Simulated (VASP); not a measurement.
A run of VASP 6.6.1 is set up as follows.

The input INCAR:

```
ALGO     = Normal         # electronic algorithm
DIPOL    = 0.5 0.5 0.463
EDIFF    = 1E-6           # SCF threshold, eV
ENCUT    = 520            # plane-wave cutoff, eV
GGA      = PE             # functional
GGA_COMPAT= F            
IDIPOL   = 3            
ISIF     = 2              # what is computed and relaxed
ISMEAR   = 0              # smearing method
IVDW     = 12             # dispersion correction
LASPH    = T              # aspherical terms in the spheres
LCHARG   = F              # write CHGCAR
LDIPOL   = T            
LREAL    = F              # projectors in reciprocal space
LWAVE    = F              # write WAVECAR
NBANDS   = 126            # bands
NELM     = 120            # most SCF steps
NELMDL   = -8           
PREC     = Accurate       # precision mode
SIGMA    = 0.05           # smearing width, eV
```

KPOINTS

```
k-points
0
Gamma
  2 3 1
```

Contents of POSCAR:

```
Ti8H2CO16F2
1.0
    7.5747420677      0.0000000000      0.0000000000
   -1.8936855169      5.1466543538      0.0000000000
    0.0000000000      0.0000000000     25.6441571339
O Ti F C H
16 8 2 1 2
Direct
    0.1576574042      0.6306296167      0.3119619007
    0.6576574042      0.6306296167      0.3119619007
    0.2995803406      0.1983213625      0.3462940659
    0.7995803406      0.1983213625      0.3462940659
    0.4777260875      0.9109043500      0.3691195574
    0.9777260875      0.9109043500      0.3691195574
    0.1196490240      0.4785960958      0.4034517227
    0.6196490240      0.4785960958      0.4034517227
    0.2239804164      0.9017386651      0.4498977339
    0.7274348949      0.9043501414      0.4508365002
    0.3645955807      0.4596035927      0.4847425194
    0.8648608669      0.4575150626      0.4845827413
    0.5430476246      0.1784172806      0.5164230921
    0.0472572074      0.1829062958      0.5183325305
    0.1891963327      0.7604339390      0.5416560178
    0.6898891839      0.7546062618      0.5417986949
    0.0676917458      0.2707669833      0.3405407290
    0.5676917458      0.2707669833      0.3405407290
    0.2096146823      0.8384587292      0.3748728943
    0.7096146823      0.8384587292      0.3748728943
    0.1326920385      0.5328432752      0.4838620012
    0.6348622634      0.5348416095      0.4838724130
    0.2700547000      0.0779770786      0.5093169679
    0.7680978166      0.0761359027      0.5119552302
   -0.2011985205      0.2498176481      0.5991502726
   -0.0788098156      0.4129199493      0.6756235752
   -0.0359815168      0.3250761041      0.6295247481
    0.0700882749      0.4830191656      0.6085520966
   -0.0001770028      0.1497892180      0.6360917029
```

Potentials or basis: VASP PAW PBE potentials, release 64 (O, Ti_sv, F, C, H).

Launch:

```console
$ cat potpaw_PBE.64/O/POTCAR potpaw_PBE.64/Ti_sv/POTCAR potpaw_PBE.64/F/POTCAR potpaw_PBE.64/C/POTCAR potpaw_PBE.64/H/POTCAR > POTCAR
$ mpirun -np 1 vasp_std > vasp.out
```

Estimate the dispersion energy per atom.

-0.139 eV.

What does it give for the largest force?

4.523 eV/Å.

Predict the band gap on the k mesh.

2.06 eV.

Forces in eV/Å, atoms in the order of the input:
```
O    0.000 -1.556  1.030
O    0.002 -1.526  1.033
O   -0.004  0.220 -1.093
O    0.005  0.224 -1.103
O    0.001  0.289  0.101
O   -0.002  0.300  0.067
O    0.011 -0.812  0.195
O   -0.008 -0.774  0.123
O   -0.004 -0.020 -0.062
O    0.000 -0.017 -0.063
O    0.000  0.011 -0.006
O    0.001  0.007 -0.006
O   -0.003 -0.012  0.012
O   -0.001 -0.010  0.022
O   -0.002 -0.034  0.104
O    0.002 -0.035  0.110
Ti  -0.011  4.023  1.973
Ti   0.011  4.057  1.999
Ti  -0.002 -2.244 -2.424
Ti   0.004 -2.213 -2.050
Ti   0.000 -0.028 -0.037
Ti   0.000 -0.039 -0.045
Ti   0.003  0.087  0.059
Ti  -0.004  0.102  0.065
F   -0.197 -0.077 -0.156
F   -0.133  0.123  0.325
C    0.335 -0.053 -0.169
H    0.002  0.007 -0.006
H   -0.003 -0.001  0.002
```

Caveat: the k points lie up to 0.44 Å⁻¹ apart.

The PBE+D3(BJ) single point behind this (29 atoms in its input) took 74 min on one MPI rank of Intel Xeon 8259CL. The host was shared with other jobs, which can slow a run.
